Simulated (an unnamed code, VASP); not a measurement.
# Two plane-wave programs on ZnO

```
Zn O
1.0
     3.23007    0.00000    0.00000
    -1.61503    2.79732    0.00000
     0.00000    0.00000    5.18804
Zn O
2 2
Cartesian
  0.0000 1.8649 2.5942
  1.6150 0.9324 0.0002
  1.6150 0.9324 1.9662
  0.0000 1.8649 4.5602
```

Change from the starting cell: z stretched by -0.5 %, x and y held, PAW files.

Alike in both runs: task relaxation of the atoms; functional PBEsol; k mesh 8 × 8 × 4; no spin polarisation.

|  | VASP | unnamed code |
| --- | --- | --- |
| version | VASP 6.6.1 | unnamed code |
| potentials or method | VASP PAW PBE potentials, release 64 (Zn, O) | PAW with the unnamed code's default frozen-core files, scalar-relativistic |
| plane-wave cutoff (eV) | 520 | 420 |
| occupations | gaussian, width 0.01 eV | fixed |
| valence electrons in the cell | 36 | 36 |

The unnamed code gave:

* gap on the k mesh at the Fermi level, each at its own relaxed structure (eV): 0.72

Q: Estimate VASP's values.

A: gap on the k mesh at the Fermi level, each at its own relaxed structure (eV): 0.70.

VASP's potentials were made for PBE, not for PBEsol.

Time and hardware:

|  | VASP | unnamed code |
| --- | --- | --- |
| wall time | not given | 2.8 s |
| run on | 1 core | 2 threads |
| processor | virtual AMD Turin | Intel Xeon 6975P-C (Granite Rapids) |
| launch command | `mpirun -np 1 vasp_std > vasp.out` | `dft run input.yaml --threads 2 --pin off --max-ram 6144MiB --backend cpu --events-out ev --progress --plain --runs-dir out` |

Each time is that of a single run on a shared host, so it is rough. The unnamed code's time covers its whole relaxation, of 3 steps. The unnamed code was a development build. These times show the scale of the cost.
